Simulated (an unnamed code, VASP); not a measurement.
## Zn in VASP and in the unnamed code

```
CELL_PARAMETERS angstrom
-1.56904 1.56904 1.56904
1.56904 -1.56904 1.56904
1.56904 1.56904 -1.56904
ATOMIC_POSITIONS crystal
Zn 0.00000 0.00000 0.00000
```

Alike in both runs: task relaxation of cell and atoms; functional RPBE; dispersion D3(BJ); k mesh 12 × 12 × 12; occupations fermi-dirac, width 0.05 eV; no spin polarisation.

|  | VASP | unnamed code |
| --- | --- | --- |
| version | VASP 6.6.1 | unnamed code |
| potentials or method | VASP PAW PBE potentials, release 64 (Zn) | unnamed-code PAW |
| plane-wave cutoff (eV) | 600 | 420 |
| valence electrons in the cell | 12 | 12 |

```csv
,VASP,unnamed code,unnamed code less VASP
"gap on the k mesh at the Fermi level, each at its own relaxed structure (eV)",none,none,-
relaxed volume (Å³/atom),12.09,12.03,-0.067
relaxed cell length with the largest relative difference (Å),2.505,2.500,-0.0046
```

VASP's potentials were made for PBE, not for RPBE. A gap of «none» marks a metal or a gap that the smearing closes.

Noted on VASP's run: the volume moved by over 15 %. Noted on the unnamed code's run: the volume moved by over 15 %; the plane-wave basis is chosen anew once the cell has moved, so the energies of steps on either side of that aren't comparable.

Cost of the runs:

|  | VASP | unnamed code |
| --- | --- | --- |
| wall time | not given | 2.9 s |
| run on | 1 core | 2 threads |
| processor | AMD EPYC 7R13 | Arm Neoverse V2 |
| launch command | `mpirun -np 1 vasp_std > vasp.out` | `dft run input.yaml --threads 2 --pin off --max-ram 5632MiB --backend cpu --events-out ev --progress --plain --runs-dir out` |

Each run was timed once on a shared host, so it is rough. The unnamed code's time covers its whole relaxation, of 6 steps. The unnamed code was a development build.
